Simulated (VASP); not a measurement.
A run of VASP 6.6.1:

File INCAR:

```
SYSTEM = C
ALGO = Normal
EDIFF = 1E-6
ENCUT = 600
GGA = RE
GGA_COMPAT = .FALSE.
ISIF = 2
ISMEAR = -1
LASPH = .TRUE.
LCHARG = .TRUE.
LELF = .TRUE.
LREAL = .FALSE.
LVHAR = .TRUE.
LWAVE = .FALSE.
NBANDS = 11
NELM = 120
PREC = Accurate
SIGMA = 0.1
```

Contents of KPOINTS:

```
k-points
0
G
  23 23 4
  0 0 0
```

File POSCAR:

```
C
1.0
    1.6813680989      0.0000000000      0.0000000000
   -0.8406840494      1.4561074868      0.0000000000
    0.0000000000      0.0000000000      9.0811325625
C
2
Direct
    0.3333333333      0.6666666667      0.2500000000
    0.6666666667      0.3333333333      0.7500000000
```

Potentials or basis: VASP PAW PBE potentials, release 64 (C).

The run is started by

```sh
$ cat potpaw_PBE.64/C/POTCAR > POTCAR
$ mpirun -np 1 vasp_std > vasp.out
```

Hardware: 1 thread of Intel Xeon 8481C, on a shared host.

Problem. Estimate the wall time of this run.

Solution. It took 48 s on 1 thread of Intel Xeon 8481C, with other jobs on the host, peak memory 0.16 GiB. Counts: scf iterations 11, k points 168.
